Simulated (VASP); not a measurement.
Here is a VASP 6.6.1 calculation.

Contents of INCAR:

```
SYSTEM = Sb
PREC     = Accurate       ! precision mode
ENCUT    = 500            ! plane-wave cutoff, eV
EDIFF    = 1E-6           ! SCF threshold, eV
ISMEAR   = -1             ! smearing method
SIGMA    = 0.05           ! smearing width, eV
LREAL    = .False.        ! projectors in reciprocal space
LASPH    = .True.         ! aspherical terms in the spheres
NELM     = 120            ! most SCF steps
ALGO     = Normal         ! electronic algorithm
ISIF     = 2              ! what is computed and relaxed
LWAVE    = .False.        ! write WAVECAR
LCHARG   = .True.         ! write CHGCAR
GGA      = PE             ! functional
LELF     = .True.         ! ELF
LVHAR    = .True.       
NBANDS   = 12             ! bands
GGA_COMPAT= .False.
```

File KPOINTS:

```
Automatic mesh
0
Gamma
  13 13 7
  0 0 0
```

File POSCAR:

```
Sb
1.0
    2.6128831548      0.0000000000      0.0000000000
   -1.3064415774      2.2628231892      0.0000000000
    0.0000000000      0.0000000000      4.1755828906
Sb
2
Direct
    0.3333333333      0.6666666667      0.2500000000
    0.6666666667      0.3333333333      0.7500000000
```

Potentials or basis: VASP PAW PBE potentials, release 64 (Sb).

Run with:

```bash
$ cat potpaw_PBE.64/Sb/POTCAR > POTCAR
$ mpirun -np 1 vasp_std > vasp.out
```

(1) Predict the pressure.

(2) Estimate the band gap on the k mesh.

Answers

(1) 307.4 GPa.

(2) zero (bands 5 and 6 overlap by 14.20 eV).

Caveat: the cell stands under pressure; spin-orbit coupling is left out, which moves the levels of the heavy elements.

Time and hardware: the PBE single point behind this (2 atoms in its input) took 21 s on one MPI rank of Intel Xeon 8481C. The host was shared with other jobs, which can slow a run.
